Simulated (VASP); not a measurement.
Wanted: the native input for a VASP 6.6.1 run.

| Quantity | Value |
| --- | --- |
| Task | single point |
| Functional | PBEsol |
| Dispersion | D4 |
| Potentials or basis | VASP PAW PBE potentials, release 64 (S, Mo_sv) |
| Cutoff | 400 eV |
| k mesh | 9 × 9 × 1 |
| Occupations | gaussian, width 0.04 eV |
| Spin | no spin polarisation |
| Dipole correction | yes |
| Further INCAR settings | ALGO = Normal; EDIFF = 1e-06; NBANDS = 49; NELMDL = -8 |

The structure of MoS2 lies in POSCAR:

```
MoS2
1.0
    0.0000000284      5.4129548256      0.0000000000
   -4.6877564027     -2.7064773882      0.0000000000
    0.0000000000      0.0000000000     32.4220952091
S Mo
6 3
Direct
    0.8333333333      0.1666666667      0.5393502513
    0.5000000000      0.5000000000      0.5383797226
    0.1666666667      0.8333333333      0.5426171150
    0.8333333333      0.1666666667      0.6376663109
    0.5000000000      0.5000000000      0.6377384834
    0.1666666667      0.8333333333      0.6377889004
    0.1675855351      0.5001463572      0.5897621569
    0.8325608221      0.8324144649      0.5897621569
    0.4998536428      0.1674391779      0.5897621569
```

The input as run:

INCAR

```
SYSTEM = MoS2
PREC     = Accurate       ! precision mode
ENCUT    = 400            ! plane-wave cutoff, eV
EDIFF    = 1E-6           ! SCF threshold, eV
ISMEAR   = 0              ! smearing method
SIGMA    = 0.04           ! smearing width, eV
LREAL    = .False.        ! projectors in reciprocal space
LASPH    = .True.         ! aspherical terms in the spheres
NELM     = 120            ! most SCF steps
ALGO     = Normal         ! electronic algorithm
ISIF     = 2              ! what is computed and relaxed
LWAVE    = .False.        ! write WAVECAR
LCHARG   = .False.        ! write CHGCAR
LDIPOL   = .True.       
IDIPOL   = 3            
DIPOL    = 0.5 0.5 0.589
GGA      = PS             ! functional
IVDW     = 13             ! dispersion correction
NBANDS   = 49             ! bands
GGA_COMPAT= .False.      
NELMDL   = -8
```

KPOINTS

```
Automatic mesh
0
Gamma
  9 9 1
  0 0 0
```

Potentials or basis: VASP PAW PBE potentials, release 64 (S, Mo_sv).

The run is started by

```console
$ cat potpaw_PBE.64/S/POTCAR potpaw_PBE.64/Mo_sv/POTCAR > POTCAR
$ mpirun -np 1 vasp_std > vasp.out
```

It gave:

The largest force is 1.423 eV/Å and the band gap on the k mesh is 1.86 eV. The dispersion energy per atom is -0.171 eV.

Caveat: the PAW data sets were made with another functional, which shifts forces and pressure a little.

Run time: 24 min on 1 thread of AMD EPYC 7R43 64-Core Processor (Zen 3), with other jobs on the host, peak memory 0.7 GiB.
